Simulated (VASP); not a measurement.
Crystal: LiAlAu.

```
Li Al Au
1.0
     4.36783    0.00000    0.00000
    -2.18392    3.78265    0.00000
     0.00000    0.00000    5.53976
Li Al Au
2 2 2
Direct
  0.33333 0.66667 0.75000
  0.66667 0.33333 0.25000
  0.33333 0.66667 0.25000
  0.66667 0.33333 0.75000
  0.00000 0.00000 0.00000
  0.00000 0.00000 0.50000
```

* Program: VASP 6.6.1
* Task: relaxation of volume and atoms at fixed shape
* Functional: PBEsol
* Potentials or basis: VASP PAW PBE potentials, release 64 (Li_sv, Al, Au)
* Cutoff: 600 eV
* k mesh: 11 × 11 × 8
* Occupations: fermi-dirac, width 0.1 eV
* Spin: no spin polarisation

At the start: pressure -4.4 GPa; volume 15.25 Å³/atom.

How do energy, volume and symmetry change on relaxing?

Over 3 steps the energy falls by 11.9 meV/atom and the volume is 14.45 Å³/atom (-5.3 %); space group P6_3/mmc (No. 194, to 0.1 Å) before and after.

The path:
```tsv
step	energy change (eV)	largest force (eV/Å)	pressure (GPa)	volume (Å³)
1	0.0000	0.0000	-4.45	91.53
2	-0.0698	0.0000	0.75	86.03
3	-0.0714	0.0000	0.00	86.69
```

Final structure:
```
Li Al Au
1.0
     4.28949    0.00000    0.00000
    -2.14474    3.71480    0.00000
     0.00000    0.00000    5.44039
Li Al Au
2 2 2
Direct
  0.33333 0.66667 0.75000
  0.66667 0.33333 0.25000
  0.33333 0.66667 0.25000
  0.66667 0.33333 0.75000
  0.00000 0.00000 0.00000
  0.00000 0.00000 0.50000
```

Caveat: the cutoff is under 1.25 times the usual one of these potentials, so pressure, stress and relaxed cells hold a basis-set (Pulay) error; the PAW data sets were made with another functional, which shifts forces and pressure a little.

The PBEsol cell relaxation behind this (6 atoms in its input) took 3.5 min on one MPI rank of Intel Xeon 8481C. Command: `mpirun -np 1 vasp_std > vasp.out`. The host was shared, so the time is rough.
